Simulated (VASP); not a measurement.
# Al5Ga2Se2Br4 (an interface model) in VASP: further runs

Al5Ga2Se2Br4 (an interface model) is run at these levels: PBE; tasks: single point.

All numbers are computed with VASP 6.6.1; they aren't measurements. Logs are shortened: lines on timing, memory, paths and dates and some standing lists are left out, and cuts for length are marked.

## (1) The cell of the first run

The cell holds layers of an interface, 13 atoms: a = 5.643 Å, b = 4.087 Å, c = 14.949 Å, α = 89.00°, β = 91.51°, γ = 69.88°.

## (2) Single point, PBE

INCAR reads:

```
SYSTEM = Al5Ga2Se2Br4
PREC = Accurate
ENCUT = 400
EDIFF = 1E-6
ISMEAR = -1
SIGMA = 0.1
LREAL = .FALSE.
LASPH = .TRUE.
NELM = 120
ALGO = Normal
ISIF = 2
LWAVE = .FALSE.
LCHARG = .FALSE.
GGA = PE
NBANDS = 52
GGA_COMPAT = .FALSE.
```

KPOINTS reads:

```
Automatic mesh
0
G
  3 4 1
  0 0 0
```

POSCAR reads:

```
Al5Ga2Se2Br4
1.0
   -5.6424060000     -0.0183250000      0.0762960000
   -1.4189320000      3.8328120000     -0.0360940000
    0.1922880000      0.2100160000    -14.9458200000
Al Br Se Ga
5 4 2 2
Direct
    0.1487299459      0.6970843153      0.7713428864
    0.1349748168      0.7112707742      0.4598756998
    0.5533883035      0.4875387475      0.9251841713
    0.5429741017      0.4990830193      0.6200033086
    0.9948127927      0.4344745222      0.3080612046
    0.6236391872      0.9691919972      0.7631679064
    0.6278579928      0.9646696042      0.4641801700
    0.0386479213      0.2761210464      0.9249160213
    0.0448462040      0.2506529601      0.6207771483
    0.0273077273      0.4310393391      0.0741689340
    0.6139332417      0.1197730775      0.2060682894
    0.1709647312      0.8634556326      0.2135923862
    0.4438042352      0.7121042166      0.0701143061
```

Potentials or basis: VASP PAW PBE potentials, release 64 (Al, Br, Se, Ga_d).

On the command line:

```console
$ cat potpaw_PBE.64/Al/POTCAR potpaw_PBE.64/Br/POTCAR potpaw_PBE.64/Se/POTCAR potpaw_PBE.64/Ga_d/POTCAR > POTCAR
$ mpirun -np 1 vasp_std > vasp.out
```

OUTCAR:

```text
SYSTEM = Al5Ga2Se2Br4
   PREC = Accurate
   ENCUT = 400
   EDIFF = 1E-6
   ISMEAR = -1
   LREAL = .FALSE.
   LASPH = .TRUE.
   NELM = 120
   ISIF = 2
   GGA = PE

 ion  position               nearest neighbor table
   1  0.149  0.697  0.771-   6 2.78   8 3.05   9 3.06   3 3.09   4 3.13
   2  0.135  0.711  0.460-   7 2.69   5 2.77   4 3.17
   3  0.553  0.488  0.925-  13 2.38   8 2.57   1 3.09
   4  0.543  0.499  0.620-   9 2.66   6 2.93   6 3.03   1 3.13   2 3.17
   5  0.995  0.434  0.308-  12 2.65  12 2.69   2 2.77
   6  0.624  0.969  0.763-   1 2.78   4 2.93   4 3.03
   7  0.628  0.965  0.464-   2 2.69
   8  0.039  0.276  0.925-  10 2.33   3 2.57   1 3.05
   9  0.045  0.251  0.621-   4 2.66   1 3.06
  10  0.027  0.431  0.074-   8 2.33
  11  0.614  0.120  0.206-
  12  0.171  0.863  0.214-  13 2.63   5 2.65   5 2.69
  13  0.444  0.712  0.070-   3 2.38  12 2.63

  LATTYP: Found a triclinic cell.
 ALAT       =     5.7167840902
 B/A-ratio  =     0.7149455902
 C/A-ratio  =     2.6148498927
 COS(alpha) =     0.0175385725
 COS(beta)  =     0.0386236814
 COS(gamma) =     0.3754205192

  Lattice vectors:

 A1 = (  -4.2234740000,  -3.8511370000,   0.1123900000)
 A2 = (   1.4189320000,  -3.8328120000,   0.0360940000)
 A3 = (  -0.1922880000,  -0.2100160000,  14.9458200000)

Analysis of symmetry for initial positions (statically):
=====================================================================
 Subroutine PRICEL returns:
 Original cell was already a primitive cell.

 Routine SETGRP: Setting up the symmetry group for a
 triclinic supercell.

 Subroutine GETGRP returns: Found  1 space group operations
 (whereof  1 operations were pure point group operations)
 out of a pool of  2 trial point group operations.

The static configuration has the point symmetry C_1 .

Analysis of symmetry for dynamics (positions and initial velocities):
=====================================================================
 Subroutine PRICEL returns:
 Original cell was already a primitive cell.

 Routine SETGRP: Setting up the symmetry group for a
 triclinic supercell.

 Subroutine GETGRP returns: Found  1 space group operations
 (whereof  1 operations were pure point group operations)
 out of a pool of  2 trial point group operations.

The dynamic configuration has the point symmetry C_1 .

 Subroutine INISYM returns: Found  1 space group operations
 (whereof  1 operations are pure point group operations),
 and found     1 'primitive' translations

----------------------------------------------------------------------------------------

                                     Primitive cell

  volume of cell :     323.4895

  direct lattice vectors                    reciprocal lattice vectors
    -5.642406000 -0.018325000  0.076296000    -0.177059640 -0.065578764 -0.003199492
    -1.418932000  3.832812000 -0.036094000    -0.000797116  0.260644344  0.003652272
     0.192288000  0.210016000-14.945820000    -0.000901936 -0.000964222 -0.066933493

  length of vectors
     5.642951564  4.087189575 14.948532265     0.188841011  0.260671151  0.066946513

  position of ions in fractional coordinates (direct lattice)
     0.148729946  0.697084315  0.771342886
     0.134974817  0.711270774  0.459875700
     0.553388304  0.487538747  0.925184171
     0.542974102  0.499083019  0.620003309
     0.994812793  0.434474522  0.308061205
     0.623639187  0.969191997  0.763167906
     0.627857993  0.964669604  0.464180170
     0.038647921  0.276121046  0.924916021
     0.044846204  0.250652960  0.620777148
     0.027307727  0.431039339  0.074168934
     0.613933242  0.119773077  0.206068289
     0.170964731  0.863455633  0.213592386
     0.443804235  0.712104217  0.070114306

  ion indices of the primitive-cell ions
   primitive index   ion index
                 1           1
                 2           2
                 3           3
                 4           4
                 5           5
                 6           6
                 7           7
                 8           8
                 9           9
                10          10
                11          11
                12          12
                13          13

----------------------------------------------------------------------------------------

 KPOINTS: Automatic mesh

Automatic generation of k-mesh.
 Grid dimensions read from file:
 generate k-points for:    3    4    1

 Generating k-lattice:

  Cartesian coordinates                     Fractional coordinates (reciprocal lattice)
    -0.059019880 -0.021859588 -0.001066497     0.333333333  0.000000000 -0.000000000
    -0.000199279  0.065161086  0.000913068    -0.000000000  0.250000000  0.000000000
    -0.000901936 -0.000964222 -0.066933493     0.000000000 -0.000000000  1.000000000

  Length of vectors
     0.062947004  0.065167788  0.066946513

  Shift w.r.t. Gamma in fractional coordinates (k-lattice)
     0.000000000  0.000000000  0.000000000

 Subroutine IBZKPT returns following result:
 ===========================================

 Found      7 irreducible k-points:

 Following reciprocal coordinates:
            Coordinates               Weight
  0.000000  0.000000  0.000000      1.000000
  0.333333  0.000000 -0.000000      2.000000
  0.000000  0.250000  0.000000      2.000000
  0.333333  0.250000 -0.000000      2.000000
 -0.333333  0.250000  0.000000      2.000000
  0.000000  0.500000  0.000000      1.000000
  0.333333  0.500000  0.000000      2.000000
   k-points           NKPTS =      7   k-points in BZ     NKDIM =      7   number of bands    NBANDS=     52
   number of dos      NEDOS =    301   number of ions     NIONS =     13
   total plane-waves  NPLWV = 109760
   dimension x,y,z NGX =    40 NGY =   28 NGZ =   98
   dimension x,y,z NGXF=    80 NGYF=   56 NGZF=  196
   ions per type =               5   4   2   2
   NGX,Y,Z   is equivalent  to a cutoff of  11.78, 11.39, 10.90 a.u.
   NGXF,Y,Z  is equivalent  to a cutoff of  23.57, 22.78, 21.80 a.u.
 SYSTEM =  Al5Ga2Se2Br4
   PREC   = accura    normal or accurate (medium, high low for compatibility)
   ISTART =      0    job   : 0-new  1-cont  2-samecut
   ICHARG =      2    charge: 1-file 2-atom 10-const
   ISPIN  =      1    spin polarized calculation?
   LNONCOLLINEAR =      F non collinear calculations
   LSORBIT =      F    spin-orbit coupling
   LASPH  =      T    aspherical Exc in radial PAW
   ENCUT  =  400.0 eV  29.40 Ry    5.42 a.u.   9.20  6.67 24.38*2*pi/ulx,y,z
   NELM   =    120;   NELMIN=  2; NELMDL= -5     # of ELM steps
   EDIFF  = 0.1E-05   stopping-criterion for ELM
   LREAL  =      F    real-space projection
   EDIFFG = 0.1E-04   stopping-criterion for IOM
   NSW    =      0    number of steps for IOM
   IBRION =     -1    ionic relax: 0-MD 1-quasi-New 2-CG
   NFREE  =      0    steps in history (QN), initial steepest desc. (CG)
   ISIF   =      2    stress and relaxation
   ISYM   =      2    0-nonsym 1-usesym 2-fastsym
   POTIM  = 0.5000    time-step for ionic-motion
   TEBEG  =    0.0;   TEEND  =   0.0 temperature during run
   PSTRESS=    0.0 pullay stress
   NELECT =      81.0000    total number of electrons
   NUPDOWN=      -1.0000    fix difference up-down
   EMIN   =  10.00;   EMAX   =-10.00  energy-range for DOS
   EFERMI =   0.00;   METHOD = LEGACY
   ISMEAR =    -1;   SIGMA  =   0.10  broadening in eV -4-tet -1-fermi 0-gaus
   EFERMI_NEDOS =   21; number of points for ismear=-14 and -15
   IALGO  =     38    algorithm
   IMIX   =      4    mixing-type and parameters
     AMIX     =   0.40;   BMIX     =  1.00
     AMIX_MAG =   1.60;   BMIX_MAG =  1.00
  volume/ion in A,a.u.               =      24.88       167.92
  Fermi-wavevector in a.u.,A,eV,Ry     =   1.031850  1.949913 14.486310  1.064714
  Thomas-Fermi vector in A             =   2.166018
   LORBIT       =      0    0 simple, 1 ext, 2 COOP (PROOUT), +10 PAW based schemes
   GGA     = PE    functional components
   LHFCALC =     F    Hartree Fock is set to
   AEXX    =    0.0000 exact exchange contribution
   IVDW    =     0    specifies the selected vdW correction
   LEPSILON=     F    determine dielectric tensor
   LRPA    =     F    only Hartree local field effects (RPA)
 non-spin polarized calculation
  energy-cutoff  :      400.00
  volume of cell :      323.49
 maximum number of plane-waves:      5895
 NGX is ok and might be reduce to    40
   NGX = 19   NGY = 13   NGZ = 49

 number of electron      81.0000011 magnetization

 Free energy of the ion-electron system (eV)
  ---------------------------------------------------
  ext. energy  EPLUGINS =         0.00000000
  ---------------------------------------------------
  free energy    TOTEN  =       -37.02640619 eV

  energy without entropy =      -36.87813742  energy(sigma->0) =      -36.95227181

 E-fermi :   4.0618     XC(G=0):  -9.0885

 val. band max:        4.0269261143   @ k =   0.3333   0.5000   0.0000
 cond. band min:       4.1077974131   @ k =   0.3333   0.2500  -0.0000
 fundamental gap:      0.0808712988
 Fermi energy:         4.0618283774

 k-point     1 :       0.0000    0.0000    0.0000
  band No.  band energies     occupation
      1     -13.4932      2.00000
      2     -12.3560      2.00000
      3     -11.8900      2.00000
      4     -11.4083      2.00000
      5     -10.9882      2.00000
      6     -10.9256      2.00000
[... 44 lines left out ...]
     51       7.2763      0.00000
     52       7.4050      0.00000
[... 328 lines left out ...]
     51       7.2062      0.00000
     52       7.5232      0.00000

------------------------ aborting loop because EDIFF is reached ----------------------------------------

  FORCE on cell =-STRESS in cart. coord.  units (eV):
  Direction    XX          YY          ZZ          XY          YZ          ZX
  --------------------------------------------------------------------------------------
  -------------------------------------------------------------------------------------
  Total        1.6125343      0.1647390      7.3497207      0.8473556     -4.6571147     -1.4455457
  in kB        7.9865521      0.8159187     36.4016612      4.1967788    -23.0657350     -7.1594918
  external PRESSURE =      15.0680440 kB  Pullay stress =       0.0000000 kB

 VOLUME and BASIS-vectors are now :
 -----------------------------------------------------------------------------
  energy-cutoff  :      400.00
  volume of cell :      323.49
      direct lattice vectors                 reciprocal lattice vectors
    -5.642406000 -0.018325000  0.076296000    -0.177059640 -0.065578764 -0.003199492
    -1.418932000  3.832812000 -0.036094000    -0.000797116  0.260644344  0.003652272
     0.192288000  0.210016000-14.945820000    -0.000901936 -0.000964222 -0.066933493

 POSITION                                       TOTAL-FORCE (eV/Angst)
 -----------------------------------------------------------------------------------
     -1.67999      2.83106    -11.54216        -0.310214     -0.027510      0.045628
     -1.68240      2.82028     -6.88859        -0.088725      0.172739     -0.127306
     -3.63632      2.05281    -13.80301         0.213826     -0.449684      1.625817
     -3.65263      2.03315     -9.24305         0.190814      0.142512      0.392357
     -6.17039      1.71173     -4.54401         0.328244      0.080658      0.487863
     -4.74730      3.86358    -11.39357        -0.247873     -0.224597     -0.164459
     -4.82217      3.78338     -6.92447        -0.090196     -0.048339     -0.185804
     -0.43201      1.25186    -13.83065         0.447350     -1.025025      3.444720
     -0.48933      1.09026     -9.28365         0.291479      0.086216     -0.007768
     -0.75143      1.66717     -1.12199        -0.566582      1.026813     -3.274394
     -3.59439      0.49109     -3.03734         0.098792     -0.057739     -0.202405
     -2.14877      3.35119     -3.21043        -0.022100     -0.012477      0.044619
     -3.50107      2.73595     -1.03976        -0.244815      0.336433     -2.078866
 -----------------------------------------------------------------------------------
    total drift:                                0.000162      0.000167     -0.001181

  FREE ENERGIE OF THE ION-ELECTRON SYSTEM (eV)
  ---------------------------------------------------
  free  energy   TOTEN  =       -37.0264061910 eV

  energy  without entropy=      -36.8781374195  energy(sigma->0) =      -36.95227181
```

Run time: 1.8 min. Hardware: 1 thread of Intel Xeon 8481C, shared host; peak memory 0.36 GiB.

What came out:

| Quantity | Value |
| --- | --- |
| Free energy | -37.0264 eV |
| Pressure | 1.5 GPa |
| Largest force | 3.622 eV/Å |
| Band gap on the k mesh | zero (an odd number of electrons rules out a gap without spin polarisation) |

Forces in eV/Å, atoms in the order of the input:
```
Al  -0.310 -0.028  0.046
Al  -0.089  0.173 -0.127
Al   0.214 -0.450  1.626
Al   0.191  0.143  0.392
Al   0.328  0.081  0.488
Br  -0.248 -0.225 -0.164
Br  -0.090 -0.048 -0.186
Br   0.447 -1.025  3.445
Br   0.291  0.086 -0.008
Se  -0.567  1.027 -3.274
Se   0.099 -0.058 -0.202
Ga  -0.022 -0.012  0.045
Ga  -0.245  0.336 -2.079
```

Levels at points of the mesh, in eV from the Fermi level:
```csv
k point,band 37,band 38,band 39,band 40,band 41,band 42,band 43,band 44
"(0.00, 0.00, 0.00)",-1.42,-1.25,-0.99,-0.42,0.67,0.76,1.16,1.65
"(0.00, 0.50, 0.00)",-1.69,-1.35,-0.98,-0.84,-0.26,-0.08,0.58,1.00
```

Caveat: the k points lie up to 0.42 Å⁻¹ apart, too coarse for converged energies and pressures of a metal; an odd number of electrons without spin polarisation forces a metal; a magnetic or distorted state may lie lower.

[end of part 1 of 2]

The gap in the log of VASP goes by the Fermi energy; the results here count the filled bands.